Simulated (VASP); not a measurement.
# Al3B2W (R-3m) in VASP: further runs, part 2 of 2

VASP 6.6.1.

## (3) Relaxation of cell and atoms, PBE

This run uses another cell than the first one, of 13.94 Å³/atom.

INCAR reads:

```
PREC = Accurate
ENCUT = 500
EDIFF = 1E-7
ISMEAR = 0
SIGMA = 0.2
LREAL = False
LASPH = True
NELM = 120
ALGO = Normal
ISIF = 3
LWAVE = False
LCHARG = False
GGA = PE
IBRION = 2
NSW = 36
EDIFFG = -0.08
GGA_COMPAT = False
NELMIN = 4
```

KPOINTS reads:

```
regular mesh
0
Gamma
  4 4 4
```

POSCAR reads:

```
Al3B2W
1.0
    2.7713810700      1.6000576100      3.1443827600
   -2.7713810700      1.6000576100      3.1443827600
    0.0000000000     -3.2001152200      3.1443827600
Al B W
3 2 1
Direct
    0.5000000000      0.5000000000      0.0000000000
    0.0000000000      0.5000000000      0.5000000000
    0.5000000000      0.0000000000      0.5000000000
    0.7632003800      0.7632003800      0.7632003800
    0.2367996200      0.2367996200      0.2367996200
    0.0000000000      0.0000000000      0.0000000000
```

Potentials or basis: VASP PAW PBE potentials, release 64 (Al, B, W_sv).

Started as:

```console
$ cat potpaw_PBE.64/Al/POTCAR potpaw_PBE.64/B/POTCAR potpaw_PBE.64/W_sv/POTCAR > POTCAR
$ mpirun -np 1 vasp_std > vasp.out
```

It took 5.5 min on 1 thread of Intel Xeon Platinum 8259CL at 2.50GHz (Skylake/Cascade Lake), shared host; peak memory 0.22 GiB.

Results (log left out):

```
Free energy                           : -32.3996 eV
Relaxed volume                        : 16.23 Å³/atom
Relaxed cell                          : a = 5.006 Å, b = 5.006 Å, c = 5.006 Å, α = 64.47°, β = 64.47°, γ = 64.47°
Space group after relaxing (to 0.1 Å) : R-3m (No. 166)
Energy gained by relaxing             : 493.9 meV/atom
Ionic steps                           : 19
Pressure after relaxing               : 0.1 GPa
Largest force after relaxing          : 0.078 eV/Å
Band gap on the k mesh                : zero (an odd number of electrons rules out a gap without spin polarisation)
```

Forces on the atoms (eV/Å):
```
Al   0.000  0.000  0.000
Al   0.000  0.000  0.000
Al   0.000  0.000  0.000
B    0.000  0.000 -0.078
B    0.000  0.000  0.078
W    0.000  0.000  0.000
```

Stress tensor (GPa, compression positive):
```
0.06 0.00 0.00
0.00 0.06 0.00
0.00 0.00 0.25
```

Step by step:
| step | energy change (eV) | largest force (eV/Å) | pressure (GPa) | volume (Å³) |
| --- | --- | --- | --- | --- |
| 1 | 0.0000 | 5.7597 | 25.37 | 83.66 |
| 2 | -1.3915 | 1.7263 | -8.70 | 113.00 |
| 3 | -2.1478 | 0.6340 | -1.46 | 99.97 |
| 4 | -2.1479 | 0.7115 | -1.15 | 99.62 |
| 5 | -2.2210 | 0.4571 | -0.20 | 98.30 |
| 6 | -2.3386 | 0.3588 | 3.24 | 94.54 |
| 7 | -2.3699 | 0.3258 | 3.14 | 94.51 |
| 8 | -2.4583 | 0.2154 | 2.92 | 94.39 |
| 9 | -2.6180 | 0.0186 | 2.82 | 94.01 |
| 10 | -2.8228 | 0.0067 | 4.91 | 92.68 |
| 11 | -1.3752 | 0.9557 | 21.27 | 88.04 |
| 12 | -2.8398 | 0.3300 | 6.04 | 92.33 |
| 13 | -2.7472 | 0.6181 | 9.34 | 91.08 |
| 14 | -2.8439 | 0.4245 | 6.91 | 91.97 |
| 15 | -2.9500 | 0.0281 | 1.02 | 96.67 |
| 16 | -2.9505 | 0.0023 | 1.40 | 96.33 |
| 17 | -2.9619 | 0.0517 | 0.54 | 97.02 |
| 18 | -2.9634 | 0.0801 | 0.10 | 97.41 |
| 19 | -2.9634 | 0.0783 | 0.12 | 97.38 |

Final structure:
```cif
data_structure
_symmetry_space_group_name_H-M 'P 1'
_symmetry_Int_Tables_number 1
_cell_length_a 5.0056
_cell_length_b 5.0056
_cell_length_c 5.0056
_cell_angle_alpha 64.472
_cell_angle_beta 64.472
_cell_angle_gamma 64.472
_cell_volume 97.38
loop_
_atom_site_label
_atom_site_type_symbol
_atom_site_fract_x
_atom_site_fract_y
_atom_site_fract_z
_atom_site_occupancy
Al1 Al 0.50000 0.50000 0.00000 1
Al2 Al 0.00000 0.50000 0.50000 1
Al3 Al 0.50000 0.00000 0.50000 1
B1 B 0.82140 0.82140 0.82140 1
B2 B 0.17860 0.17860 0.17860 1
W1 W 0.00000 0.00000 0.00000 1
```

Levels at points of the mesh, in eV from the Fermi level:
```csv
k point,band 12,band 13,band 14,band 15,band 16,band 17,band 18
"(0.00, 0.00, 0.00)",-1.07,-0.77,-0.73,-0.73,-0.48,0.44,0.44
"(0.50, 0.00, 0.00)",-1.99,-1.73,-1.48,0.00,1.76,1.78,1.95
"(0.50, 0.50, 0.00)",-1.56,-0.21,-0.07,1.35,1.46,1.61,2.28
"(0.50, 0.50, 0.50)",-2.63,-0.88,-0.41,-0.41,1.49,2.22,2.62
```

Caveat: the k points lie up to 0.36 Å⁻¹ apart in the final cell, too coarse for converged energies and pressures of a metal; the volume moved by over 15 % at a fixed basis, so the end points are rough; spin-orbit coupling is left out, which moves the levels of the heavy elements; the relaxation stopped at a loose force limit of 0.08 eV/Å, so its end isn't a converged minimum.

## (4) Relaxation of cell and atoms, PBE

This run uses another cell than the first one, of 14.51 Å³/atom.

INCAR reads:

```
SYSTEM = Al3B2W
ALGO = Normal
EDIFF = 1E-7
EDIFFG = -0.08
ENCUT = 500
GGA = PE
GGA_COMPAT = .False.
IBRION = 2
ISIF = 3
ISMEAR = 0
LASPH = .True.
LCHARG = .False.
LREAL = .False.
LWAVE = .False.
NELM = 120
NELMIN = 4
NSW = 36
PREC = Accurate
SIGMA = 0.2
```

KPOINTS reads:

```
k-points
0
Gamma
  4 4 4
  0 0 0
```

POSCAR reads:

```
Al3B2W
1.0
    2.5238501700      1.4571455700      3.9462674500
   -2.5238501700      1.4571455700      3.9462674500
    0.0000000000     -2.9142911500      3.9462674500
Al B W
3 2 1
Direct
    0.0000000000      0.5000000000      0.0000000000
    0.5000000000      0.0000000000      0.0000000000
    0.0000000000      0.0000000000      0.5000000000
    0.6264109600      0.6264109600      0.6264109600
    0.3735890400      0.3735890400      0.3735890400
    0.0000000000      0.0000000000      0.0000000000
```

Started as:

```console
$ cat potpaw_PBE.64/Al/POTCAR potpaw_PBE.64/B/POTCAR potpaw_PBE.64/W_sv/POTCAR > POTCAR
$ mpirun -np 1 vasp_std > vasp.out
```

It took 3.7 min on 1 thread of Intel Xeon Platinum 8259CL at 2.50GHz (Skylake/Cascade Lake), shared host; peak memory 0.22 GiB.

The run converged. Its results:

```yaml
Free_energy: -31.1676 eV
Relaxed_volume: 14.86 Å³/atom
Relaxed_cell: a = 5.039 Å, b = 5.039 Å, c = 5.039 Å, α = 59.37°, β = 59.37°, γ = 59.37°
Space_group_after_relaxing_to_0.1_Å: R-3m (No. 166)
Energy_gained_by_relaxing: 104.5 meV/atom
Ionic_steps: 13
Pressure_after_relaxing: -0.2 GPa
Largest_force_after_relaxing: 0.017 eV/Å
Band_gap_on_the_k_mesh: zero (an odd number of electrons rules out a gap without spin polarisation)
```

Forces on the atoms (eV/Å):
```
Al   0.000  0.000  0.000
Al   0.000  0.000  0.000
Al   0.000  0.000  0.000
B    0.000  0.000  0.017
B    0.000  0.000 -0.017
W    0.000  0.000  0.000
```

Stress tensor (GPa, compression positive):
```
-0.46  0.00  0.00
 0.00 -0.46  0.00
 0.00  0.00  0.38
```

Step by step:
```csv
step,energy change (eV),largest force (eV/Å),pressure (GPa),volume (Å³)
1,0.0000,0.7055,0.41,87.08
2,-0.0899,0.7783,-1.17,87.52
3,-0.1060,0.7870,-1.88,87.74
4,-0.1745,0.7653,-0.42,86.58
5,-0.2753,0.5878,4.87,83.14
6,-0.3216,0.5417,4.67,83.38
7,-0.4378,0.4042,4.23,84.10
8,-0.5650,0.0749,4.13,85.53
9,-0.5693,0.0843,4.39,85.97
10,-0.6235,0.0080,0.20,88.99
11,-0.6243,0.0048,-0.41,89.48
12,-0.6243,0.0029,-0.32,89.41
13,-0.6268,0.0172,-0.18,89.17
```

Final structure:
```
CELL_PARAMETERS angstrom
2.49541 1.44073 4.13385
-2.49541 1.44073 4.13385
0.00000 -2.88145 4.13385
ATOMIC_POSITIONS crystal
Al 0.00000 0.50000 0.00000
Al 0.50000 0.00000 0.00000
Al 0.00000 0.00000 0.50000
B 0.67798 0.67798 0.67798
B 0.32202 0.32202 0.32202
W 0.00000 0.00000 0.00000
```

Levels at points of the mesh, in eV from the Fermi level:
```
           k point  band 11  band 12  band 13  band 14  band 15  band 16  band 17  band 18
(0.00, 0.00, 0.00)    -2.04    -1.97    -1.15    -0.76    -0.76    -0.39     0.34     0.34
(0.50, 0.00, 0.00)    -3.08    -2.51    -1.92    -0.99     0.28     1.60     2.09     2.50
(0.50, 0.50, 0.00)    -1.94    -1.88    -0.94     0.17     1.07     1.92     1.98     2.28
(0.50, 0.50, 0.50)    -2.17    -2.17    -2.12    -2.12    -0.05     1.75     2.90     2.90
```

Caveat: the k points lie up to 0.38 Å⁻¹ apart in the final cell, too coarse for converged energies and pressures of a metal; the highest band is partly filled, so the run has too few bands; spin-orbit coupling is left out, which moves the levels of the heavy elements.

## (5) Overview

| cell | gap on the mesh (eV) | pressure (GPa) | relaxed volume (Å³/atom) | largest force (eV/Å) |
| --- | --- | --- | --- | --- |
| relaxed from a = 4.852 Å, angles 59.9°, 6 atoms, atomic positions A | none | -0.2 | 14.89 | 0.03 |
| relaxed from a = 4.486 Å, angles 76.3°, 6 atoms, atomic positions B | none | 0.1 | 16.23 | 0.08 |
| relaxed from a = 4.906 Å, angles 61.9°, 6 atoms, atomic positions C | none | -0.2 | 14.86 | 0.02 |

Alike in all rows: task relaxation of cell and atoms; level PBE; potentials or basis VASP PAW PBE potentials, release 64 (Al, B, W_sv); no spin polarisation; k mesh 4 × 4 × 4; cutoff (eV) 500; smearing gaussian 0.2 eV.

Caveats: all runs use coarse meshes; spin-orbit coupling is left out, which moves the levels of the heavy elements; the highest band is partly filled, so the run has too few bands (at least some runs); the relaxation stopped at a loose force limit of 0.08 eV/Å, so its end isn't a converged minimum (at least some runs); the volume moved by over 15 % at a fixed basis, so the end points are rough (at least some runs).

Absolute energies hang on the potentials; compare differences alone.
